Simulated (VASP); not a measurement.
# LiNbO3 (R3c) in VASP: single point with LDA

Aim: the single point of LiNbO3 with LDA.

All numbers are computed with VASP 6.6.1; they aren't measurements. Logs are shortened: lines on timing, memory, paths and dates and some standing lists are left out, and cuts for length are marked.

### Step 1. The cell of the first run

It takes space group R3c (No. 161, trigonal). Conventional cell: a = 5.046 Å, b = 5.046 Å, c = 13.723 Å, α = 90.00°, β = 90.00°, γ = 120.00°. Within 2.6 Å of Li (site symmetry 3) lie 6 O at 1.99 to 2.21 Å. Within 2.5 Å of Nb (site symmetry 3) lie 6 O at 1.88 to 2.08 Å. O (site symmetry 1) has 2 Nb at 1.88 to 2.08 Å and 2 Li at 1.99 to 2.21 Å within 2.5 Å.

### Step 2. Single point, LDA

The input, INCAR:

```
SYSTEM = LiNbO3
ALGO = Normal
EDIFF = 1E-6
ENCUT = 750
GGA_COMPAT = .False.
ISIF = 2
ISMEAR = 0
LASPH = .True.
LCHARG = .False.
LREAL = .False.
LWAVE = .False.
NBANDS = 45
NELM = 120
PREC = Accurate
SIGMA = 0.01
```

The input, KPOINTS:

```
k-points
0
Gamma
  4 4 4
  0 0 0
```

The input, POSCAR:

```
LiNbO3
1.0
    2.5231517855      1.4567423626      4.5744815291
   -2.5231517855      1.4567423626      4.5744815291
    0.0000000000     -2.9134847252      4.5744815291
Li Nb O
2 2 6
Direct
    0.3024299571      0.3024299571      0.3024299571
    0.8024299571      0.8024299571      0.8024299571
    0.0182390930      0.0182390930      0.0182390930
    0.5182390930      0.5182390930      0.5182390930
    0.1248622125      0.3881012331      0.7375675042
    0.7375675042      0.1248622125      0.3881012331
    0.3881012331      0.7375675042      0.1248622125
    0.2375675042      0.8881012331      0.6248622125
    0.8881012331      0.6248622125      0.2375675042
    0.6248622125      0.2375675042      0.8881012331
```

Potentials or basis: VASP PAW LDA potentials, release 64 (Li_sv, Nb_sv, O).

Launch:

```bash
$ cat potpaw_LDA.64/Li_sv/POTCAR potpaw_LDA.64/Nb_sv/POTCAR potpaw_LDA.64/O/POTCAR > POTCAR
$ mpirun -np 1 vasp_std > vasp.out
```

OUTCAR:

```text
SYSTEM = LiNbO3
   EDIFF = 1E-6
   ENCUT = 750
   ISIF = 2
   ISMEAR = 0
   LASPH = .True.
   LREAL = .False.
   NELM = 120
   PREC = Accurate

 ion  position               nearest neighbor table
   1  0.302  0.302  0.302-   9 1.99  10 1.99   8 1.99   6 2.21   7 2.21   5 2.21
   2  0.802  0.802  0.802-   5 1.99   6 1.99   7 1.99  10 2.21   8 2.21   9 2.21
   3  0.018  0.018  0.018-   7 1.88   6 1.88   5 1.88  10 2.08   8 2.08   9 2.08
   4  0.518  0.518  0.518-   8 1.88  10 1.88   9 1.88   6 2.08   7 2.08   5 2.08
   5  0.125  0.388  0.738-   3 1.88   2 1.99   4 2.08   1 2.21
   6  0.738  0.125  0.388-   3 1.88   2 1.99   4 2.08   1 2.21
   7  0.388  0.738  0.125-   3 1.88   2 1.99   4 2.08   1 2.21
   8  0.238  0.888  0.625-   4 1.88   1 1.99   3 2.08   2 2.21
   9  0.888  0.625  0.238-   4 1.88   1 1.99   3 2.08   2 2.21
  10  0.625  0.238  0.888-   4 1.88   1 1.99   3 2.08   2 2.21

  LATTYP: Found a trigonal (rhomboedric) cell.
 ALAT       =     5.4234928325
 COS(alpha) =     0.5671288828

  Lattice vectors:

 A1 = (   2.5231517855,   1.4567423626,   4.5744815291)
 A2 = (  -2.5231517855,   1.4567423626,   4.5744815291)
 A3 = (   0.0000000000,  -2.9134847252,   4.5744815291)

Analysis of symmetry for initial positions (statically):
=====================================================================
 Subroutine PRICEL returns:
 Original cell was already a primitive cell.

 Routine SETGRP: Setting up the symmetry group for a
 trigonal (rhombohedral) supercell.

 Subroutine GETGRP returns: Found  6 space group operations
 (whereof  3 operations were pure point group operations)
 out of a pool of 12 trial point group operations.

The static configuration has the point symmetry C_3 .
 The point group associated with its full space group is C_3v.

Analysis of symmetry for dynamics (positions and initial velocities):
=====================================================================
 Subroutine PRICEL returns:
 Original cell was already a primitive cell.

 Routine SETGRP: Setting up the symmetry group for a
 trigonal (rhombohedral) supercell.

 Subroutine GETGRP returns: Found  6 space group operations
 (whereof  3 operations were pure point group operations)
 out of a pool of 12 trial point group operations.

The dynamic configuration has the point symmetry C_3 .
 The point group associated with its full space group is C_3v.

 Subroutine INISYM returns: Found  6 space group operations
 (whereof  3 operations are pure point group operations),
 and found     1 'primitive' translations

----------------------------------------------------------------------------------------

                                     Primitive cell

  volume of cell :     100.8833

  direct lattice vectors                    reciprocal lattice vectors
     2.523151786  1.456742363  4.574481529     0.198164852  0.114410531  0.072868003
    -2.523151786  1.456742363  4.574481529    -0.198164852  0.114410531  0.072868003
     0.000000000 -2.913484725  4.574481529     0.000000000 -0.228821061  0.072868003

  length of vectors
     5.423492832  5.423492832  5.423492832     0.240143340  0.240143340  0.240143340

  position of ions in fractional coordinates (direct lattice)
     0.302429957  0.302429957  0.302429957
     0.802429957  0.802429957  0.802429957
     0.018239093  0.018239093  0.018239093
     0.518239093  0.518239093  0.518239093
     0.124862212  0.388101233  0.737567504
     0.737567504  0.124862212  0.388101233
     0.388101233  0.737567504  0.124862212
     0.237567504  0.888101233  0.624862212
     0.888101233  0.624862212  0.237567504
     0.624862212  0.237567504  0.888101233

  ion indices of the primitive-cell ions
   primitive index   ion index
                 1           1
                 2           2
                 3           3
                 4           4
                 5           5
                 6           6
                 7           7
                 8           8
                 9           9
                10          10

----------------------------------------------------------------------------------------

 KPOINTS: k-points

Automatic generation of k-mesh.
 Grid dimensions read from file:
 generate k-points for:    4    4    4

 Generating k-lattice:

  Cartesian coordinates                     Fractional coordinates (reciprocal lattice)
     0.049541213  0.028602633  0.018217001     0.250000000  0.000000000 -0.000000000
    -0.049541213  0.028602633  0.018217001     0.000000000  0.250000000 -0.000000000
     0.000000000 -0.057205265  0.018217001    -0.000000000 -0.000000000  0.250000000

  Length of vectors
     0.060035835  0.060035835  0.060035835

  Shift w.r.t. Gamma in fractional coordinates (k-lattice)
     0.000000000  0.000000000  0.000000000

 Subroutine IBZKPT returns following result:
 ===========================================

 Found     13 irreducible k-points:

 Following reciprocal coordinates:
            Coordinates               Weight
  0.000000  0.000000  0.000000      1.000000
  0.250000 -0.000000 -0.000000      6.000000
  0.500000 -0.000000 -0.000000      3.000000
  0.250000  0.250000 -0.000000      6.000000
  0.500000  0.250000 -0.000000     12.000000
 -0.250000  0.250000  0.000000      6.000000
  0.500000  0.500000 -0.000000      3.000000
  0.250000  0.250000  0.250000      2.000000
  0.500000  0.250000  0.250000      6.000000
 -0.250000  0.250000  0.250000      6.000000
  0.500000  0.500000  0.250000      6.000000
 -0.250000  0.500000  0.250000      6.000000
  0.500000  0.500000  0.500000      1.000000
   k-points           NKPTS =     13   k-points in BZ     NKDIM =     13   number of bands    NBANDS=     45
   number of dos      NEDOS =    301   number of ions     NIONS =     10
   total plane-waves  NPLWV = 110592
   dimension x,y,z NGX =    48 NGY =   48 NGZ =   48
   dimension x,y,z NGXF=    96 NGYF=   96 NGZF=   96
   ions per type =               2   2   6
   NGX,Y,Z   is equivalent  to a cutoff of  14.71, 14.71, 14.71 a.u.
   NGXF,Y,Z  is equivalent  to a cutoff of  29.43, 29.43, 29.43 a.u.
 SYSTEM =  LiNbO3
   PREC   = accura    normal or accurate (medium, high low for compatibility)
   ISTART =      0    job   : 0-new  1-cont  2-samecut
   ICHARG =      2    charge: 1-file 2-atom 10-const
   ISPIN  =      1    spin polarized calculation?
   LNONCOLLINEAR =      F non collinear calculations
   LSORBIT =      F    spin-orbit coupling
   LASPH  =      T    aspherical Exc in radial PAW
   ENCUT  =  750.0 eV  55.12 Ry    7.42 a.u.  12.11 12.11 12.11*2*pi/ulx,y,z
   NELM   =    120;   NELMIN=  2; NELMDL= -5     # of ELM steps
   EDIFF  = 0.1E-05   stopping-criterion for ELM
   LREAL  =      F    real-space projection
   EDIFFG = 0.1E-04   stopping-criterion for IOM
   NSW    =      0    number of steps for IOM
   IBRION =     -1    ionic relax: 0-MD 1-quasi-New 2-CG
   NFREE  =      0    steps in history (QN), initial steepest desc. (CG)
   ISIF   =      2    stress and relaxation
   ISYM   =      2    0-nonsym 1-usesym 2-fastsym
   POTIM  = 0.5000    time-step for ionic-motion
   TEBEG  =    0.0;   TEEND  =   0.0 temperature during run
   PSTRESS=    0.0 pullay stress
   NELECT =      68.0000    total number of electrons
   NUPDOWN=      -1.0000    fix difference up-down
   EMIN   =  10.00;   EMAX   =-10.00  energy-range for DOS
   EFERMI =   0.00;   METHOD = LEGACY
   ISMEAR =     0;   SIGMA  =   0.01  broadening in eV -4-tet -1-fermi 0-gaus
   EFERMI_NEDOS =   21; number of points for ismear=-14 and -15
   IALGO  =     38    algorithm
   IMIX   =      4    mixing-type and parameters
     AMIX     =   0.40;   BMIX     =  1.00
     AMIX_MAG =   1.60;   BMIX_MAG =  1.00
  volume/ion in A,a.u.               =      10.09        68.08
  Fermi-wavevector in a.u.,A,eV,Ry     =   1.435395  2.712503 28.032877  2.060358
  Thomas-Fermi vector in A             =   2.554698
   LORBIT       =      0    0 simple, 1 ext, 2 COOP (PROOUT), +10 PAW based schemes
   GGA     = CA    functional components
   LHFCALC =     F    Hartree Fock is set to
   AEXX    =    0.0000 exact exchange contribution
   IVDW    =     0    specifies the selected vdW correction
   LEPSILON=     F    determine dielectric tensor
   LRPA    =     F    only Hartree local field effects (RPA)
 non-spin polarized calculation
 Gauss-broadening in eV      SIGMA  =   0.01
  energy-cutoff  :      750.00
  volume of cell :      100.88
 maximum number of plane-waves:      4726
   NGX = 25   NGY = 25   NGZ = 25

 number of electron      68.0000002 magnetization

 Free energy of the ion-electron system (eV)
  ---------------------------------------------------
  ext. energy  EPLUGINS =         0.00000000
  ---------------------------------------------------
  free energy    TOTEN  =       -87.64521353 eV

  energy without entropy =      -87.64521353  energy(sigma->0) =      -87.64521353

 E-fermi :   3.8381     XC(G=0): -11.6177

 val. band max:        3.7512314924   @ k =   0.0000   0.0000   0.0000
 cond. band min:       7.2747559084   @ k =   0.0000   0.0000   0.0000
 fundamental gap:      3.5235244160
 Fermi energy:         3.8380554406

 k-point     1 :       0.0000    0.0000    0.0000
  band No.  band energies     occupation
      1     -49.9659      2.00000
      2     -49.9457      2.00000
      3     -37.4327      2.00000
      4     -37.4283      2.00000
      5     -26.5037      2.00000
      6     -26.5037      2.00000
[... 37 lines left out ...]
     44      14.0926      0.00000
     45      14.3112      0.00000

 k-point     2 :       0.2500   -0.0000   -0.0000
  band No.  band energies     occupation
      1     -49.9629      2.00000
      2     -49.9486      2.00000
      3     -37.4322      2.00000
      4     -37.4290      2.00000
      5     -26.4814      2.00000
      6     -26.4778      2.00000
[... 520 lines left out ...]
 k-point    13 :       0.5000    0.5000    0.5000
  band No.  band energies     occupation
      1     -49.9558      2.00000
      2     -49.9558      2.00000
      3     -37.4306      2.00000
      4     -37.4306      2.00000
      5     -26.4117      2.00000
      6     -26.4117      2.00000
[... 37 lines left out ...]
     44      12.9936      0.00000
     45      13.1522      0.00000

------------------------ aborting loop because EDIFF is reached ----------------------------------------

  FORCE on cell =-STRESS in cart. coord.  units (eV):
  Direction    XX          YY          ZZ          XY          YZ          ZX
  --------------------------------------------------------------------------------------
  -------------------------------------------------------------------------------------
  Total        0.6195015      0.6195015     -0.0348298      0.0000000     -0.0000000      0.0000000
  in kB        9.8386091      9.8386091     -0.5531495      0.0000000     -0.0000000      0.0000000
  external PRESSURE =       6.3746896 kB  Pullay stress =       0.0000000 kB

 VOLUME and BASIS-vectors are now :
 -----------------------------------------------------------------------------
  energy-cutoff  :      750.00
  volume of cell :      100.88
      direct lattice vectors                 reciprocal lattice vectors
     2.523151786  1.456742363  4.574481529     0.198164852  0.114410531  0.072868003
    -2.523151786  1.456742363  4.574481529    -0.198164852  0.114410531  0.072868003
     0.000000000 -2.913484725  4.574481529     0.000000000 -0.228821061  0.072868003

 POSITION                                       TOTAL-FORCE (eV/Angst)
 -----------------------------------------------------------------------------------
      0.00000      0.00000      4.15038         0.000000      0.000000     -0.003187
      0.00000      0.00000     11.01210         0.000000      0.000000     -0.003187
      0.00000      0.00000      0.25030         0.000000      0.000000     -0.052690
      0.00000      0.00000      7.11203         0.000000      0.000000     -0.052690
     -0.66419     -1.40164      5.72053        -0.011636      0.023180      0.018626
      1.54595      0.12561      5.72053        -0.014257     -0.021667      0.018626
     -0.88176      1.27603      5.72053         0.025893     -0.001513      0.018626
     -1.64140     -0.18072      8.00777        -0.025893     -0.001513      0.018626
      0.66419      1.51185      8.00777         0.011636      0.023180      0.018626
      0.97720     -1.33113      8.00777         0.014257     -0.021667      0.018626
 -----------------------------------------------------------------------------------
    total drift:                                0.000000      0.000000     -0.000607

  FREE ENERGIE OF THE ION-ELECTRON SYSTEM (eV)
  ---------------------------------------------------
  free  energy   TOTEN  =       -87.6452135331 eV

  energy  without entropy=      -87.6452135331  energy(sigma->0) =      -87.64521353
```

It took 2.2 min on 1 thread of Intel Xeon 8481C, shared host; peak memory 0.3 GiB.

Results:

```
Free energy            : -87.6452 eV
Pressure               : 0.6 GPa
Largest force          : 0.053 eV/Å
Band gap on the k mesh : 3.52 eV
```

Forces on the atoms (eV/Å):
```
Li   0.000  0.000 -0.003
Li   0.000  0.000 -0.003
Nb   0.000  0.000 -0.053
Nb   0.000  0.000 -0.053
O   -0.012  0.023  0.019
O   -0.014 -0.022  0.019
O    0.026 -0.002  0.019
O   -0.026 -0.002  0.019
O    0.012  0.023  0.019
O    0.014 -0.022  0.019
```

Stress tensor (GPa, compression positive):
```
 0.98  0.00  0.00
 0.00  0.98  0.00
 0.00  0.00 -0.06
```

Levels at points of the mesh, in eV from the valence-band top:
| k point | band 31 | band 32 | band 33 | band 34 | band 35 | band 36 | band 37 | band 38 |
| --- | --- | --- | --- | --- | --- | --- | --- | --- |
| (0.00, 0.00, 0.00) | -0.62 | -0.52 | 0.00 | 0.00 | 3.52 | 3.52 | 3.97 | 5.20 |
| (0.50, 0.00, 0.00) | -0.28 | -0.28 | -0.17 | -0.17 | 3.93 | 3.93 | 4.79 | 4.79 |
| (0.50, 0.50, 0.00) | -0.66 | -0.66 | -0.40 | -0.22 | 3.60 | 4.09 | 4.61 | 4.68 |
| (0.50, 0.50, 0.50) | -0.28 | -0.28 | -0.28 | -0.28 | 4.74 | 4.74 | 4.94 | 4.94 |

A k mesh can miss the band edges. As with any semilocal functional, this LDA gap is likely too small.
